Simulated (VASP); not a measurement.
Input of a VASP 6.6.1 run:

Contents of POSCAR:

```
NiO
1.0
    0.0000000000      2.0808300000      2.0808300000
    2.0808300000      0.0000000000      2.0808300000
    2.0808300000      2.0808300000      0.0000000000
Ni O
1 1
Direct
    0.0000000000      0.0000000000      0.0000000000
    0.5000000000      0.5000000000      0.5000000000
```

File INCAR.step1:

```
  PREC = Accurate
  ENCUT = 660
  ISMEAR = -1
  SIGMA = 0.1
  LREAL = F
  LASPH = T
  NELM = 120
  NBANDS = 15
  GGA = PE
  ALGO = Normal
  EDIFF = 1E-5
  LWAVE = T
  LCHARG = F
  GGA_COMPAT = F
```

INCAR.step2

```
  PREC = Accurate
  ENCUT = 660
  EDIFF = 1E-6
  ISMEAR = -1
  SIGMA = 0.1
  LREAL = F
  LASPH = T
  NELM = 120
  ALGO = Normal
  ISIF = 2
  LWAVE = F
  LCHARG = T
  METAGGA = R2SCAN
  LMIXTAU = T
  LELF = T
  LVHAR = T
  NBANDS = 15
  ISTART = 1
  GGA_COMPAT = F
```

Contents of KPOINTS:

```
regular mesh
0
Gamma
  2 2 2
```

Potentials or basis: VASP PAW PBE potentials, release 64 (Ni, O).

The run is started by

```sh
$ cat potpaw_PBE.64/Ni/POTCAR potpaw_PBE.64/O/POTCAR > POTCAR
$ cp INCAR.step1 INCAR
$ mpirun -np 1 vasp_std > vasp.out
$ cp INCAR.step2 INCAR
$ mpirun -np 1 vasp_std > vasp.out
```

Question: Estimate the band gap on the k mesh.

Answer: Zero (band 8 reaches 9.56 eV, above the bottom of band 9 at 6.77 eV).

Question: Predict the pressure.

Answer: -15.1 GPa.

Caveat: the k points lie up to 1.31 Å⁻¹ apart; the PAW data sets were made with another functional, which shifts forces and pressure a little; the run has no spin polarisation; semilocal functionals often make such compounds metallic where correlation or magnetic order opens a gap, which also shifts bond lengths. Spin polarisation is off, so any magnetic state and its effect on volume and gap are missing.

Cost: the r2SCAN single point behind this (2 atoms in its input) took 34 s on one MPI rank of Intel Xeon 8259CL. The host was shared with other jobs.
